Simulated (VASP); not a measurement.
# GdN (Fm-3m) in VASP: single point with PBE+U

Aim: the single point of GdN with PBE+U.

All numbers are computed with VASP 6.6.1; they aren't measurements. Logs are shortened: lines on timing, memory, paths and dates and some standing lists are left out, and cuts for length are marked.

## Step 1: The cell of the first run

Symmetry: Fm-3m, No. 225, cubic system. Conventional cell: a = 4.999 Å, b = 4.999 Å, c = 4.999 Å, α = 90.00°, β = 90.00°, γ = 90.00°. Gd (site symmetry m-3m) has 6 N at 2.50 Å within 3.3 Å. N (site symmetry m-3m) has 6 Gd at 2.50 Å within 3.3 Å.

## Step 2: Single point, PBE+U

File INCAR:

```
ALGO = Normal ; EDIFF = 1E-6
ENCUT = 600 ; GGA = PE
GGA_COMPAT = F ; ISIF = 2
ISMEAR = 0 ; LASPH = T
LCHARG = T ; LDAU = T
LDAUJ = 0.5 0 ; LDAUL = 3 -1
LDAUPRINT = 1 ; LDAUTYPE = 1
LDAUU = 4 0 ; LELF = T
LMAXMIX = 6 ; LREAL = F
LVHAR = T ; LWAVE = F
NBANDS = 18 ; NELM = 200
PREC = Accurate ; SIGMA = 0.05
```

File KPOINTS:

```
k-points
0
Gamma
  7 7 7
```

File POSCAR:

```
GdN
1.0
    0.0000000000      2.4994985700      2.4994985700
    2.4994985700      0.0000000000      2.4994985700
    2.4994985700      2.4994985700      0.0000000000
Gd N
1 1
Direct
    0.5000000000      0.5000000000      0.5000000000
    0.0000000000      0.0000000000      0.0000000000
```

Potentials or basis: VASP PAW PBE potentials, release 64 (Gd, N).

Run with:

```bash
$ cat potpaw_PBE.64/Gd/POTCAR potpaw_PBE.64/N/POTCAR > POTCAR
$ mpirun -np 1 vasp_std > vasp.out
```

OUTCAR:

```text
EDIFF = 1E-6
   ENCUT = 600
   GGA = PE
   ISIF = 2
   ISMEAR = 0
   LASPH = T
   LREAL = F
   NELM = 200
   PREC = Accurate

 ion  position               nearest neighbor table
   1  0.500  0.500  0.500-   2 2.50   2 2.50   2 2.50   2 2.50   2 2.50   2 2.50
   2  0.000  0.000  0.000-   1 2.50   1 2.50   1 2.50   1 2.50   1 2.50   1 2.50

  LATTYP: Found a face centered cubic cell.
 ALAT       =     4.9989971400

  Lattice vectors:

 A1 = (   0.0000000000,   2.4994985700,   2.4994985700)
 A2 = (   2.4994985700,   0.0000000000,   2.4994985700)
 A3 = (   2.4994985700,   2.4994985700,   0.0000000000)

Analysis of symmetry for initial positions (statically):
=====================================================================
 Subroutine PRICEL returns:
 Original cell was already a primitive cell.

 Routine SETGRP: Setting up the symmetry group for a
 face centered cubic supercell.

 Subroutine GETGRP returns: Found 48 space group operations
 (whereof 48 operations were pure point group operations)
 out of a pool of 48 trial point group operations.

The static configuration has the point symmetry O_h .

Analysis of symmetry for dynamics (positions and initial velocities):
=====================================================================
 Subroutine PRICEL returns:
 Original cell was already a primitive cell.

 Routine SETGRP: Setting up the symmetry group for a
 face centered cubic supercell.

 Subroutine GETGRP returns: Found 48 space group operations
 (whereof 48 operations were pure point group operations)
 out of a pool of 48 trial point group operations.
[... 167 lines left out ...]
  o =  0.1962  v =  0.0000  0.0000  0.0000  0.0000  0.0000  0.0000  0.0000  0.0001  0.0000  0.0000 -1.0000 -0.0003 -0.0000  0.0004      0.0000  0.0000  0.0000  0.0000  0.0000  0.0000  0.0000  0.0000  0.0000  0.0000  0.0000  0.0000  0.0000  0.0000
  o =  0.1962  v =  0.7906 -0.0000  0.6124  0.0001  0.0039  0.0000 -0.0050  0.0000  0.0000  0.0000  0.0000  0.0000  0.0000  0.0000      0.0000  0.0000  0.0000  0.0000  0.0000  0.0000  0.0000  0.0000  0.0000  0.0000  0.0000  0.0000  0.0000  0.0000
  o =  0.1962  v =  0.0000  0.0000  0.0000  0.0000  0.0000  0.0000  0.0000  0.7906 -0.0000  0.6124  0.0001  0.0039  0.0000 -0.0050      0.0000  0.0000  0.0000  0.0000  0.0000  0.0000  0.0000  0.0000  0.0000  0.0000  0.0000  0.0000  0.0000  0.0000
  o =  0.1962  v =  0.0000  0.0000  0.0000  0.0000  0.0000  0.0000  0.0000  0.0050 -0.0000  0.0039  0.0006 -0.6124 -0.0000  0.7906      0.0000  0.0000  0.0000  0.0000  0.0000  0.0000  0.0000  0.0000  0.0000  0.0000  0.0000  0.0000  0.0000  0.0000
  o =  0.1962  v =  0.0050 -0.0000  0.0039  0.0006 -0.6124 -0.0000  0.7906  0.0000  0.0000  0.0000  0.0000  0.0000  0.0000  0.0000      0.0000  0.0000  0.0000  0.0000  0.0000  0.0000  0.0000  0.0000  0.0000  0.0000  0.0000  0.0000  0.0000  0.0000
  o =  0.9842  v =  0.6124  0.0000 -0.7906  0.0000 -0.0003 -0.0002 -0.0002  0.0000  0.0000  0.0000  0.0000  0.0000  0.0000  0.0000      0.0000  0.0000  0.0000  0.0000  0.0000  0.0000  0.0000  0.0000  0.0000  0.0000  0.0000  0.0000  0.0000  0.0000
  o =  0.9842  v =  0.0000  0.0000  0.0000  0.0000  0.0000  0.0000  0.0000  0.6124  0.0000 -0.7906  0.0000 -0.0003 -0.0002 -0.0002      0.0000  0.0000  0.0000  0.0000  0.0000  0.0000  0.0000  0.0000  0.0000  0.0000  0.0000  0.0000  0.0000  0.0000
  o =  0.9842  v =  0.0002 -0.0000 -0.0003 -0.0000  0.7835  0.1336  0.6069  0.0000  0.0000  0.0000  0.0000  0.0000  0.0000  0.0000      0.0000  0.0000  0.0000  0.0000  0.0000  0.0000  0.0000  0.0000  0.0000  0.0000  0.0000  0.0000  0.0000  0.0000
  o =  0.9842  v =  0.0000  0.0000  0.0000  0.0000  0.0000  0.0000  0.0000  0.0002 -0.0000 -0.0003 -0.0000  0.7835  0.1336  0.6069      0.0000  0.0000  0.0000  0.0000  0.0000  0.0000  0.0000  0.0000  0.0000  0.0000  0.0000  0.0000  0.0000  0.0000
  o =  0.9842  v =  0.0000  0.0000  0.0000  0.0000  0.0000  0.0000  0.0000 -0.0001  0.0000  0.0001  0.0000  0.1056 -0.9910  0.0818      0.0000  0.0000  0.0000  0.0000  0.0000  0.0000  0.0000  0.0000  0.0000  0.0000  0.0000  0.0000  0.0000  0.0000
  o =  0.9842  v = -0.0001  0.0000  0.0001  0.0000  0.1056 -0.9910  0.0818  0.0000  0.0000  0.0000  0.0000  0.0000  0.0000  0.0000      0.0000  0.0000  0.0000  0.0000  0.0000  0.0000  0.0000  0.0000  0.0000  0.0000  0.0000  0.0000  0.0000  0.0000

 number of electron      22.9999991 magnetization

 Free energy of the ion-electron system (eV)
  ---------------------------------------------------
  ext. energy  EPLUGINS =         0.00000000
  ---------------------------------------------------
  free energy    TOTEN  =       -13.73445049 eV

  energy without entropy =      -13.70568025  energy(sigma->0) =      -13.72006537

 E-fermi :   4.1218     XC(G=0): -11.5727

 val. band max:        4.1212104731   @ k =  -0.2857   0.4286   0.1429
 cond. band min:       4.1227079290   @ k =  -0.4286   0.1429   0.0000
 fundamental gap:      0.0014974559
 Fermi energy:         4.1217772614

 k-point     1 :       0.0000    0.0000    0.0000
  band No.  band energies     occupation
      1     -38.3144      2.00000
      2     -15.7127      2.00000
      3     -15.7127      2.00000
      4     -15.7127      2.00000
      5      -9.3176      2.00000
      6       1.1420      2.00000
[... 397 lines left out ...]
      5      -8.4051      2.00000
      6       0.5572      2.00000
[... 10 lines left out ...]
     17       8.5497      0.00000
     18      11.3061      0.00000

------------------------ aborting loop because EDIFF is reached ----------------------------------------

  FORCE on cell =-STRESS in cart. coord.  units (eV):
  Direction    XX          YY          ZZ          XY          YZ          ZX
  --------------------------------------------------------------------------------------
  -------------------------------------------------------------------------------------
  Total       -0.9633435     -0.9633435     -0.9633435      0.0000000     -0.0000000     -0.0000000
  in kB      -49.4200392    -49.4200392    -49.4200392      0.0000000     -0.0000000     -0.0000000
  external PRESSURE =     -49.4200392 kB  Pullay stress =       0.0000000 kB

 VOLUME and BASIS-vectors are now :
 -----------------------------------------------------------------------------
  energy-cutoff  :      600.00
  volume of cell :       31.23
      direct lattice vectors                 reciprocal lattice vectors
     0.000000000  2.499498570  2.499498570    -0.200040122  0.200040122  0.200040122
     2.499498570  0.000000000  2.499498570     0.200040122 -0.200040122  0.200040122
     2.499498570  2.499498570  0.000000000     0.200040122  0.200040122 -0.200040122

 POSITION                                       TOTAL-FORCE (eV/Angst)
 -----------------------------------------------------------------------------------
      2.49950      2.49950      2.49950        -0.000000     -0.000000     -0.000000
      0.00000      0.00000      0.00000         0.000000      0.000000      0.000000
 -----------------------------------------------------------------------------------
    total drift:                                0.000000      0.000000      0.000000

  FREE ENERGIE OF THE ION-ELECTRON SYSTEM (eV)
  ---------------------------------------------------
  free  energy   TOTEN  =       -13.7344504861 eV

  energy  without entropy=      -13.7056802471  energy(sigma->0) =      -13.72006537
```

Wall time 39 s (1 thread of Intel Xeon 8481C, shared host); peak memory 0.18 GiB.

Results:

| Property | Result |
| --- | --- |
| Free energy | -13.7345 eV |
| Pressure | -4.9 GPa |
| Band gap on the k mesh | zero (an odd number of electrons rules out a gap without spin polarisation) |

Eigenvalues of the final occupation matrices:
```csv
site,spin,trace,eigenvalues
site 1 f,1,3.54,0.00 0.20 0.20 0.20 0.98 0.98 0.98
site 1 f,2,3.54,0.00 0.20 0.20 0.20 0.98 0.98 0.98
```

Caveat: the cell stands under tension; spin-orbit coupling is left out, which moves the levels of the heavy elements; an odd number of electrons without spin polarisation forces a metal; a magnetic or distorted state may lie lower; the run has no spin polarisation; U without spin polarisation on a metal has little footing. Spin polarisation is off, so any magnetic state and its effect on volume and gap are missing.
